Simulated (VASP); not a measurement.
Input of a VASP 6.6.1 run:

File POSCAR:

```
Cu3N
1.0
    3.8091057400      0.0000000000      0.0000000000
    0.0000000000      3.8091057400      0.0000000000
    0.0000000000      0.0000000000      3.8091057400
Cu N
3 1
Direct
    0.5000000000      0.0000000000      0.0000000000
    0.0000000000      0.5000000000      0.0000000000
    0.0000000000      0.0000000000      0.5000000000
    0.0000000000      0.0000000000      0.0000000000
```

Contents of INCAR.step1:

```
PREC     = Accurate       # precision mode
ENCUT    = 520            # plane-wave cutoff, eV
EDIFF    = 1E-5           # SCF threshold, eV
ISMEAR   = -1             # smearing method
SIGMA    = 0.1333         # smearing width, eV
LREAL    = False          # projectors in reciprocal space
LASPH    = True           # aspherical terms in the spheres
NELM     = 200            # most SCF steps
ALGO     = Normal         # electronic algorithm
ISIF     = 2              # what is computed and relaxed
LWAVE    = True           # write WAVECAR
LCHARG   = False          # write CHGCAR
ISPIN    = 2              # spin polarisation
MAGMOM   = 1 1 1 0        # initial moments
LORBIT   = 11             # projections on sites
LMAXMIX  = 4              # l up to which the mixer works
NBANDS   = 31             # bands
GGA      = PE             # functional
GGA_COMPAT= False
```

INCAR.step2

```
PREC     = Accurate       # precision mode
ENCUT    = 520            # plane-wave cutoff, eV
EDIFF    = 1E-6           # SCF threshold, eV
ISMEAR   = -1             # smearing method
SIGMA    = 0.1333         # smearing width, eV
LREAL    = False          # projectors in reciprocal space
LASPH    = True           # aspherical terms in the spheres
NELM     = 200            # most SCF steps
ALGO     = Normal         # electronic algorithm
ISIF     = 2              # what is computed and relaxed
LWAVE    = False          # write WAVECAR
LCHARG   = False          # write CHGCAR
ISPIN    = 2              # spin polarisation
MAGMOM   = 1 1 1 0        # initial moments
LORBIT   = 11             # projections on sites
LMAXMIX  = 4              # l up to which the mixer works
GGA      = PE             # functional
LHFCALC  = True           # exact exchange
HFSCREEN = 0.2079         # screening, 1/A
PRECFOCK = Normal       
NBANDS   = 31             # bands
ISTART   = 1            
GGA_COMPAT= False
```

File KPOINTS:

```
Automatic mesh
0
Gamma
  3 3 3
```

Potentials or basis: VASP PAW PBE potentials, release 64 (Cu, N).

Launch:

```sh
$ cat potpaw_PBE.64/Cu/POTCAR potpaw_PBE.64/N/POTCAR > POTCAR
$ cp INCAR.step1 INCAR
$ mpirun -np 1 vasp_std > vasp.out
$ cp INCAR.step2 INCAR
$ mpirun -np 1 vasp_std > vasp.out
```

**Question.** What does it give for the net moment?

**Answer.** 0.00 μB per cell.

**Question.** Estimate the pressure.

**Answer.** 0.4 GPa.

**Question.** Estimate the band gap on the k mesh.

**Answer.** 3.01 eV (least direct gap 4.11 eV).

Caveat: the k points lie up to 0.55 Å⁻¹ apart; the PAW data sets were made with another functional, which shifts forces and pressure a little; an odd mesh through Γ misses points on the zone boundary, where band edges can lie.

Time and hardware: the HSE06 single point behind this (4 atoms in its input) took 16 min of wall time on one MPI rank of Intel Xeon Platinum 8175M (Skylake/Cascade Lake). The host was shared with other jobs.
